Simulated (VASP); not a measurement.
# PbF2 (Fm-3m) in VASP: a series of runs, part 2 of 2

VASP 6.6.1.

## 4. Single point, PBE

This run uses another cell than the first one, of 14.75 Å³/atom.

INCAR reads:

```
SYSTEM = PbF2
PREC = Accurate
ENCUT = 520
EDIFF = 1E-6
ISMEAR = -1
SIGMA = 0.03
LREAL = .False.
LASPH = .True.
NELM = 100
ALGO = Normal
ISIF = 2
LWAVE = .False.
LCHARG = .False.
GGA = PE
NBANDS = 21
```

KPOINTS reads:

```
regular mesh
0
Gamma
  8 8 8
  0 0 0
```

POSCAR reads:

```
PbF2
1.0
    0.0000000000      2.8073809838      2.8073809838
    2.8073809838      0.0000000000      2.8073809838
    2.8073809838      2.8073809838      0.0000000000
Pb F
1 2
Direct
    0.0000000000      0.0000000000      0.0000000000
    0.2500000000      0.2500000000      0.2500000000
    0.7500000000      0.7500000000      0.7500000000
```

Potentials or basis: VASP PAW PBE potentials, release 64 (Pb_d, F).

Launch:

```bash
cat potpaw_PBE.64/Pb_d/POTCAR potpaw_PBE.64/F/POTCAR > POTCAR
mpirun -np 1 vasp_std > vasp.out
```

OUTCAR:

```text
SYSTEM = PbF2
   PREC = Accurate
   ENCUT = 520
   EDIFF = 1E-6
   ISMEAR = -1
   LREAL = .False.
   LASPH = .True.
   NELM = 100
   ISIF = 2
   GGA = PE

 ion  position               nearest neighbor table
   1  0.000  0.000  0.000-   3 2.43   3 2.43   3 2.43   2 2.43   3 2.43   2 2.43   2 2.43   2 2.43

   2  0.250  0.250  0.250-   1 2.43   1 2.43   1 2.43   1 2.43
   3  0.750  0.750  0.750-   1 2.43   1 2.43   1 2.43   1 2.43

  LATTYP: Found a face centered cubic cell.
 ALAT       =     5.6147619676

  Lattice vectors:

 A1 = (   0.0000000000,   2.8073809838,   2.8073809838)
 A2 = (   2.8073809838,   0.0000000000,   2.8073809838)
 A3 = (   2.8073809838,   2.8073809838,   0.0000000000)

Analysis of symmetry for initial positions (statically):
=====================================================================
 Subroutine PRICEL returns:
 Original cell was already a primitive cell.

 Routine SETGRP: Setting up the symmetry group for a
 face centered cubic supercell.

 Subroutine GETGRP returns: Found 48 space group operations
 (whereof 48 operations were pure point group operations)
 out of a pool of 48 trial point group operations.

The static configuration has the point symmetry O_h .

Analysis of symmetry for dynamics (positions and initial velocities):
=====================================================================
 Subroutine PRICEL returns:
 Original cell was already a primitive cell.

 Routine SETGRP: Setting up the symmetry group for a
 face centered cubic supercell.

 Subroutine GETGRP returns: Found 48 space group operations
 (whereof 48 operations were pure point group operations)
 out of a pool of 48 trial point group operations.

The dynamic configuration has the point symmetry O_h .

 Subroutine INISYM returns: Found 48 space group operations
 (whereof 48 operations are pure point group operations),
 and found     1 'primitive' translations

[... 111 lines left out ...]
   ISMEAR =    -1;   SIGMA  =   0.03  broadening in eV -4-tet -1-fermi 0-gaus
   EFERMI_NEDOS =   21; number of points for ismear=-14 and -15
   IALGO  =     38    algorithm
   IMIX   =      4    mixing-type and parameters
     AMIX     =   0.40;   BMIX     =  1.00
     AMIX_MAG =   1.60;   BMIX_MAG =  1.00
  volume/ion in A,a.u.               =      14.75        99.54
  Fermi-wavevector in a.u.,A,eV,Ry     =   1.405452  2.655920 26.875542  1.975297
  Thomas-Fermi vector in A             =   2.527912
   LORBIT       =      0    0 simple, 1 ext, 2 COOP (PROOUT), +10 PAW based schemes
   GGA     = PE    functional components
   LHFCALC =     F    Hartree Fock is set to
   AEXX    =    0.0000 exact exchange contribution
   IVDW    =     0    specifies the selected vdW correction
   LEPSILON=     F    determine dielectric tensor
   LRPA    =     F    only Hartree local field effects (RPA)
 non-spin polarized calculation
  energy-cutoff  :      520.00
  volume of cell :       44.25
 maximum number of plane-waves:      1243
 NGX is ok and might be reduce to    30
   NGX = 15   NGY = 15   NGZ = 15

 number of electron      28.0000028 magnetization

 Free energy of the ion-electron system (eV)
  ---------------------------------------------------
  ext. energy  EPLUGINS =         0.00000000
  ---------------------------------------------------
  free energy    TOTEN  =       -13.80593046 eV

  energy without entropy =      -13.80593046  energy(sigma->0) =      -13.80593046

 E-fermi :   4.8062     XC(G=0): -10.2475

 val. band max:        4.1632083699   @ k =  -0.2500   0.5000   0.2500
 cond. band min:       8.4805524769   @ k =   0.5000   0.5000   0.0000
 fundamental gap:      4.3173441070
 Fermi energy:         4.8062231683

 k-point     1 :       0.0000    0.0000    0.0000
  band No.  band energies     occupation
      1     -18.4961      2.00000
      2     -17.5248      2.00000
      3     -10.6743      2.00000
      4     -10.6743      2.00000
      5     -10.6743      2.00000
      6     -10.5127      2.00000
[... 565 lines left out ...]
     20      21.2493      0.00000
     21      21.3191      0.00000

 [... further k-points ...]

------------------------ aborting loop because EDIFF is reached ----------------------------------------

  FORCE on cell =-STRESS in cart. coord.  units (eV):
  Direction    XX          YY          ZZ          XY          YZ          ZX
  --------------------------------------------------------------------------------------
  -------------------------------------------------------------------------------------
  Total        5.8481655      5.8481655      5.8481655     -0.0000000      0.0000000     -0.0000000
  in kB      211.7367177    211.7367177    211.7367177     -0.0000000      0.0000000     -0.0000000
  external PRESSURE =     211.7367177 kB  Pullay stress =       0.0000000 kB

 VOLUME and BASIS-vectors are now :
 -----------------------------------------------------------------------------
  energy-cutoff  :      520.00
  volume of cell :       44.25
      direct lattice vectors                 reciprocal lattice vectors
     0.000000000  2.807380984  2.807380984    -0.178101940  0.178101940  0.178101940
     2.807380984  0.000000000  2.807380984     0.178101940 -0.178101940  0.178101940
     2.807380984  2.807380984  0.000000000     0.178101940  0.178101940 -0.178101940

 POSITION                                       TOTAL-FORCE (eV/Angst)
 -----------------------------------------------------------------------------------
      0.00000      0.00000      0.00000         0.000000      0.000000      0.000000
      1.40369      1.40369      1.40369         0.000000      0.000000      0.000000
      4.21107      4.21107      4.21107        -0.000000     -0.000000     -0.000000
 -----------------------------------------------------------------------------------
    total drift:                                0.000000     -0.000000      0.000000

  FREE ENERGIE OF THE ION-ELECTRON SYSTEM (eV)
  ---------------------------------------------------
  free  energy   TOTEN  =       -13.8059304587 eV

  energy  without entropy=      -13.8059304587  energy(sigma->0) =      -13.80593046
```

It took 17 s on 1 thread of Intel Xeon Platinum 8559C (Emerald Rapids), shared host; peak memory 0.17 GiB.

Results:

* Free energy: -13.8059 eV
* Pressure: 21.2 GPa
* Band gap on the k mesh: 4.32 eV (least direct gap 4.49 eV)

Caveat: the cell stands under pressure; spin-orbit coupling is left out, which moves the levels of the heavy elements. A k mesh can miss the band edges.

## 5. Single point, PBE

This run uses another cell than the first one, of 17.35 Å³/atom.

INCAR reads:

```
PREC = Accurate ; ENCUT = 520
EDIFF = 1E-6 ; ISMEAR = -1
SIGMA = 0.03 ; LREAL = False
LASPH = True ; NELM = 60
ALGO = Normal ; ISIF = 2
LWAVE = False ; LCHARG = True
GGA = PE ; LELF = True
LVHAR = True ; NBANDS = 21
```

KPOINTS reads:

```
regular mesh
0
Gamma
  8 8 8
```

POSCAR reads:

```
PbF2
1.0
    0.0000000000      2.9636600000      2.9636600000
    2.9636600000      0.0000000000      2.9636600000
    2.9636600000      2.9636600000      0.0000000000
Pb F
1 2
Direct
    0.0000000000      0.0000000000      0.0000000000
    0.2500000000      0.2500000000      0.2500000000
    0.7500000000      0.7500000000      0.7500000000
```

Potentials or basis: VASP PAW PBE potentials, release 64 (Pb_d, F).

Launch:

```bash
cat potpaw_PBE.64/Pb_d/POTCAR potpaw_PBE.64/F/POTCAR > POTCAR
mpirun -np 1 vasp_std > vasp.out
```

OUTCAR:

```text
PREC = Accurate
   ENCUT = 520
   EDIFF = 1E-6
   ISMEAR = -1
   LREAL = False
   LASPH = True
   NELM = 60
   ISIF = 2
   GGA = PE

 ion  position               nearest neighbor table
   1  0.000  0.000  0.000-   3 2.57   3 2.57   3 2.57   2 2.57   2 2.57   2 2.57   3 2.57   2 2.57

   2  0.250  0.250  0.250-   1 2.57   1 2.57   1 2.57   1 2.57
   3  0.750  0.750  0.750-   1 2.57   1 2.57   1 2.57   1 2.57

  LATTYP: Found a face centered cubic cell.
 ALAT       =     5.9273200000

  Lattice vectors:

 A1 = (   0.0000000000,   2.9636600000,   2.9636600000)
 A2 = (   2.9636600000,   0.0000000000,   2.9636600000)
 A3 = (   2.9636600000,   2.9636600000,   0.0000000000)

Analysis of symmetry for initial positions (statically):
=====================================================================
 Subroutine PRICEL returns:
 Original cell was already a primitive cell.

 Routine SETGRP: Setting up the symmetry group for a
 face centered cubic supercell.

 Subroutine GETGRP returns: Found 48 space group operations
 (whereof 48 operations were pure point group operations)
 out of a pool of 48 trial point group operations.

The static configuration has the point symmetry O_h .

Analysis of symmetry for dynamics (positions and initial velocities):
=====================================================================
 Subroutine PRICEL returns:
 Original cell was already a primitive cell.

 Routine SETGRP: Setting up the symmetry group for a
 face centered cubic supercell.

 Subroutine GETGRP returns: Found 48 space group operations
 (whereof 48 operations were pure point group operations)
 out of a pool of 48 trial point group operations.

The dynamic configuration has the point symmetry O_h .

 Subroutine INISYM returns: Found 48 space group operations
 (whereof 48 operations are pure point group operations),
 and found     1 'primitive' translations

----------------------------------------------------------------------------------------

                                     Primitive cell

  volume of cell :      52.0613

  direct lattice vectors                    reciprocal lattice vectors
     0.000000000  2.963660000  2.963660000    -0.168710311  0.168710311  0.168710311
     2.963660000  0.000000000  2.963660000     0.168710311 -0.168710311  0.168710311
     2.963660000  2.963660000  0.000000000     0.168710311  0.168710311 -0.168710311

  length of vectors
     4.191248166  4.191248166  4.191248166     0.292214830  0.292214830  0.292214830

  position of ions in fractional coordinates (direct lattice)
     0.000000000  0.000000000  0.000000000
     0.250000000  0.250000000  0.250000000
     0.750000000  0.750000000  0.750000000

  ion indices of the primitive-cell ions
   primitive index   ion index
                 1           1
                 2           2
                 3           3

----------------------------------------------------------------------------------------

 KPOINTS: regular mesh

Automatic generation of k-mesh.
 Grid dimensions read from file:
 generate k-points for:    8    8    8

 Generating k-lattice:

  Cartesian coordinates                     Fractional coordinates (reciprocal lattice)
    -0.021088789  0.021088789  0.021088789     0.125000000  0.000000000  0.000000000
     0.021088789 -0.021088789  0.021088789     0.000000000  0.125000000  0.000000000
     0.021088789  0.021088789 -0.021088789     0.000000000  0.000000000  0.125000000

  Length of vectors
     0.036526854  0.036526854  0.036526854

  Shift w.r.t. Gamma in fractional coordinates (k-lattice)
     0.000000000  0.000000000  0.000000000

 Subroutine IBZKPT returns following result:
 ===========================================

 Found     29 irreducible k-points:

 Following reciprocal coordinates:
            Coordinates               Weight
  0.000000  0.000000  0.000000      1.000000
  0.125000  0.000000  0.000000      8.000000
  0.250000  0.000000  0.000000      8.000000
  0.375000  0.000000  0.000000      8.000000
  0.500000  0.000000  0.000000      4.000000
  0.125000  0.125000  0.000000      6.000000
[... 16 lines left out ...]
  0.500000  0.250000  0.125000     48.000000
 -0.375000  0.250000  0.125000     24.000000
 [... further k-points ...]
   k-points           NKPTS =     29   k-points in BZ     NKDIM =     29   number of bands    NBANDS=     21
   number of dos      NEDOS =    301   number of ions     NIONS =      3
   total plane-waves  NPLWV =  32768
   dimension x,y,z NGX =    32 NGY =   32 NGZ =   32
   dimension x,y,z NGXF=    64 NGYF=   64 NGZF=   64
   ions per type =               1   2
   NGX,Y,Z   is equivalent  to a cutoff of  12.69, 12.69, 12.69 a.u.
   NGXF,Y,Z  is equivalent  to a cutoff of  25.39, 25.39, 25.39 a.u.
 SYSTEM =  unknown system
   PREC   = accura    normal or accurate (medium, high low for compatibility)
   ISTART =      0    job   : 0-new  1-cont  2-samecut
   ICHARG =      2    charge: 1-file 2-atom 10-const
   ISPIN  =      1    spin polarized calculation?
   LNONCOLLINEAR =      F non collinear calculations
   LSORBIT =      F    spin-orbit coupling
   LASPH  =      T    aspherical Exc in radial PAW
   ENCUT  =  520.0 eV  38.22 Ry    6.18 a.u.   7.79  7.79  7.79*2*pi/ulx,y,z
   NELM   =     60;   NELMIN=  2; NELMDL= -5     # of ELM steps
   EDIFF  = 0.1E-05   stopping-criterion for ELM
   LREAL  =      F    real-space projection
   EDIFFG = 0.1E-04   stopping-criterion for IOM
   NSW    =      0    number of steps for IOM
   IBRION =     -1    ionic relax: 0-MD 1-quasi-New 2-CG
   NFREE  =      0    steps in history (QN), initial steepest desc. (CG)
   ISIF   =      2    stress and relaxation
   ISYM   =      2    0-nonsym 1-usesym 2-fastsym
   POTIM  = 0.5000    time-step for ionic-motion
   TEBEG  =    0.0;   TEEND  =   0.0 temperature during run
   PSTRESS=    0.0 pullay stress
   NELECT =      28.0000    total number of electrons
   NUPDOWN=      -1.0000    fix difference up-down
   EMIN   =  10.00;   EMAX   =-10.00  energy-range for DOS
   EFERMI =   0.00;   METHOD = LEGACY
   ISMEAR =    -1;   SIGMA  =   0.03  broadening in eV -4-tet -1-fermi 0-gaus
   EFERMI_NEDOS =   21; number of points for ismear=-14 and -15
   IALGO  =     38    algorithm
   IMIX   =      4    mixing-type and parameters
     AMIX     =   0.40;   BMIX     =  1.00
     AMIX_MAG =   1.60;   BMIX_MAG =  1.00
  volume/ion in A,a.u.               =      17.35       117.11
  Fermi-wavevector in a.u.,A,eV,Ry     =   1.331340  2.515869 24.115883  1.772467
  Thomas-Fermi vector in A             =   2.460359
   LORBIT       =      0    0 simple, 1 ext, 2 COOP (PROOUT), +10 PAW based schemes
   GGA     = PE    functional components
   LHFCALC =     F    Hartree Fock is set to
   AEXX    =    0.0000 exact exchange contribution
   IVDW    =     0    specifies the selected vdW correction
   LEPSILON=     F    determine dielectric tensor
   LRPA    =     F    only Hartree local field effects (RPA)
 non-spin polarized calculation
  energy-cutoff  :      520.00
  volume of cell :       52.06
 maximum number of plane-waves:      1424
   NGX = 15   NGY = 15   NGZ = 15

 number of electron      28.0000005 magnetization

 Free energy of the ion-electron system (eV)
  ---------------------------------------------------
  ext. energy  EPLUGINS =         0.00000000
  ---------------------------------------------------
  free energy    TOTEN  =       -14.33400523 eV

  energy without entropy =      -14.33400523  energy(sigma->0) =      -14.33400523

 E-fermi :   2.6447     XC(G=0):  -9.4063

 val. band max:        1.8895680349   @ k =  -0.2500   0.5000   0.2500
 cond. band min:       6.3054195175   @ k =   0.5000   0.5000   0.0000
 fundamental gap:      4.4158514826
 Fermi energy:         2.6447233779

 k-point     1 :       0.0000    0.0000    0.0000
  band No.  band energies     occupation
      1     -19.2086      2.00000
      2     -18.5876      2.00000
      3     -12.5479      2.00000
      4     -12.5479      2.00000
      5     -12.5479      2.00000
      6     -12.4913      2.00000
[... 13 lines left out ...]
     20      17.0387      0.00000
     21      19.3976      0.00000
[... 529 lines left out ...]
 k-point    24 :      -0.3750    0.2500    0.1250
  band No.  band energies     occupation
      1     -18.8983      2.00000
      2     -18.8618      2.00000
      3     -12.5125      2.00000
      4     -12.5057      2.00000
      5     -12.4675      2.00000
      6     -12.4371      2.00000
[... 13 lines left out ...]
     20      17.9790      0.00000
     21      18.4411      0.00000

 [... further k-points ...]

------------------------ aborting loop because EDIFF is reached ----------------------------------------

  FORCE on cell =-STRESS in cart. coord.  units (eV):
  Direction    XX          YY          ZZ          XY          YZ          ZX
  --------------------------------------------------------------------------------------
  -------------------------------------------------------------------------------------
  Total        0.8054778      0.8054778      0.8054778      0.0000000      0.0000000      0.0000000
  in kB       24.7884304     24.7884304     24.7884304      0.0000000      0.0000000      0.0000000
  external PRESSURE =      24.7884304 kB  Pullay stress =       0.0000000 kB

 VOLUME and BASIS-vectors are now :
 -----------------------------------------------------------------------------
  energy-cutoff  :      520.00
  volume of cell :       52.06
      direct lattice vectors                 reciprocal lattice vectors
     0.000000000  2.963660000  2.963660000    -0.168710311  0.168710311  0.168710311
     2.963660000  0.000000000  2.963660000     0.168710311 -0.168710311  0.168710311
     2.963660000  2.963660000  0.000000000     0.168710311  0.168710311 -0.168710311

 POSITION                                       TOTAL-FORCE (eV/Angst)
 -----------------------------------------------------------------------------------
      0.00000      0.00000      0.00000        -0.000000      0.000000     -0.000000
      1.48183      1.48183      1.48183         0.000000      0.000000      0.000000
      4.44549      4.44549      4.44549        -0.000000     -0.000000     -0.000000
 -----------------------------------------------------------------------------------
    total drift:                                0.000000     -0.000000      0.000000

  FREE ENERGIE OF THE ION-ELECTRON SYSTEM (eV)
  ---------------------------------------------------
  free  energy   TOTEN  =       -14.3340052317 eV

  energy  without entropy=      -14.3340052317  energy(sigma->0) =      -14.33400523
```

OSZICAR:

```text
N       E                     dE             d eps       ncg     rms          rms(c)
DAV:   1     0.298407877328E+03    0.29841E+03   -0.14659E+04  1223   0.151E+03
DAV:   2     0.115386230274E+02   -0.28687E+03   -0.27107E+03  1299   0.427E+02
DAV:   3    -0.154440227346E+02   -0.26983E+02   -0.26675E+02  1438   0.140E+02
DAV:   4    -0.162412664569E+02   -0.79724E+00   -0.79677E+00  1379   0.251E+01
DAV:   5    -0.162683913711E+02   -0.27125E-01   -0.27122E-01  1566   0.487E+00    0.800E+00
DAV:   6    -0.143386398134E+02    0.19298E+01   -0.87026E+00  1647   0.232E+01    0.264E+00
DAV:   7    -0.143386827885E+02   -0.42975E-04   -0.45750E-01  1278   0.407E+00    0.156E+00
DAV:   8    -0.143364106647E+02    0.22721E-02   -0.10377E-01  1313   0.354E+00    0.555E-01
DAV:   9    -0.143328595283E+02    0.35511E-02   -0.20302E-02  1611   0.108E+00    0.103E-01
DAV:  10    -0.143340095269E+02   -0.11500E-02   -0.15692E-03  1258   0.335E-01    0.333E-02
DAV:  11    -0.143339957421E+02    0.13785E-04   -0.13149E-04  1404   0.973E-02    0.941E-03
DAV:  12    -0.143340066646E+02   -0.10922E-04   -0.26763E-05  1304   0.401E-02    0.907E-03
DAV:  13    -0.143340051853E+02    0.14792E-05   -0.91611E-06  1587   0.278E-02    0.948E-04
DAV:  14    -0.143340052317E+02   -0.46376E-07   -0.44247E-07   882   0.517E-03
   1 F= -.14334005E+02 E0= -.14334005E+02  d E =-.189937E-11
```

Run time: 20 s. Hardware: 1 thread of Intel Xeon Platinum 8559C (Emerald Rapids), shared host; peak memory 0.19 GiB.

What came out:

```
Free energy            : -14.3340 eV
Pressure               : 2.5 GPa
Band gap on the k mesh : 4.42 eV (least direct gap 4.56 eV)
```

Levels at points of the mesh, in eV from the valence-band top:
```csv
k point,band 12,band 13,band 14,band 15,band 16,band 17
"(0.00, 0.00, 0.00)",-1.98,-1.98,-1.98,6.77,6.77,6.77
"(0.50, 0.00, 0.00)",-2.15,-2.15,-0.03,5.03,7.67,7.67
"(0.50, 0.50, 0.00)",-1.56,-1.56,-0.15,4.42,7.90,7.90
```

Caveat: spin-orbit coupling is left out, which moves the levels of the heavy elements. A k mesh can miss the band edges.

## 6. Overview

| cell | gap on the mesh (eV) | pressure (GPa) |
| --- | --- | --- |
| a = 3.088 Å, angles 60.0°, 3 atoms | none | 577.7 |
| a = 3.434 Å, angles 60.0°, 3 atoms | 2.76 | 189.7 |
| a = 3.970 Å, angles 60.0°, 3 atoms | 4.32 | 21.2 |
| a = 4.191 Å, angles 60.0°, 3 atoms | 4.42 | 2.5 |

Alike in all rows: task single point; level PBE; potentials or basis VASP PAW PBE potentials, release 64 (Pb_d, F); no spin polarisation; k mesh 8 × 8 × 8; cutoff (eV) 520; smearing fermi-dirac 0.03 eV.

Caveats: spin-orbit coupling is left out, which moves the levels of the heavy elements; the cell stands under pressure (at least some runs).

Absolute energies hang on the potentials; compare differences alone.

The gap in the log of VASP goes by the Fermi energy; the results here count the filled bands.